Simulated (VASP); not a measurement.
Write the native input for VASP 6.6.1 that does the following.

* Task: single point
* Functional: LDA
* Potentials or basis: VASP PAW LDA potentials, release 64 (Zn, Pt)
* Cutoff: 500 eV
* k mesh: 4 × 4 × 4
* Occupations: fermi-dirac, width 0.1 eV
* Spin: no spin polarisation
* Dipole correction: no
* Further INCAR settings: ALGO = Normal; EDIFF = 1e-06; NBANDS = 29

The structure of ZnPt3 lies in POSCAR:

```
ZnPt3
1.0
    3.8492841715     -0.0460765392      0.1144701501
   -0.0460765392      3.8623258355     -0.0331350417
    0.1144701501     -0.0331350417      3.7938020083
Zn Pt
1 3
Direct
    0.0259100000      0.9950900000      0.0062400000
    0.0033700000      0.4969700000      0.5108100000
    0.5052000000      0.0067300000      0.5217300000
    0.4944700000      0.5074400000      0.9987600000
```

One way to write it, as run:

INCAR

```
SYSTEM = ZnPt3
PREC = Accurate
ENCUT = 500
EDIFF = 1E-6
ISMEAR = -1
SIGMA = 0.1
LREAL = .False.
LASPH = .True.
NELM = 120
ALGO = Normal
ISIF = 2
LWAVE = .False.
LCHARG = .False.
GGA = CA
NBANDS = 29
GGA_COMPAT = .False.
```

KPOINTS

```
regular mesh
0
Gamma
  4 4 4
  0 0 0
```

Potentials or basis: VASP PAW LDA potentials, release 64 (Zn, Pt).

Command:

```bash
$ cat potpaw_LDA.64/Zn/POTCAR potpaw_LDA.64/Pt/POTCAR > POTCAR
$ mpirun -np 1 vasp_std > vasp.out
```

It gave:

```
Pressure               : 5.9 GPa
Largest force          : 1.277 eV/Å
Band gap on the k mesh : zero (bands 21 and 22 overlap by 1.41 eV)
```

Caveat: the k points lie up to 0.41 Å⁻¹ apart, too coarse for converged energies and pressures of a metal; spin-orbit coupling is left out, which moves the levels of the heavy elements; forces of over 1 eV/Å act on the atoms, so gaps and moduli don't describe the material at rest.

It took 30 s on 1 thread of Intel Xeon 8481C, on a shared host, peak memory 0.17 GiB.
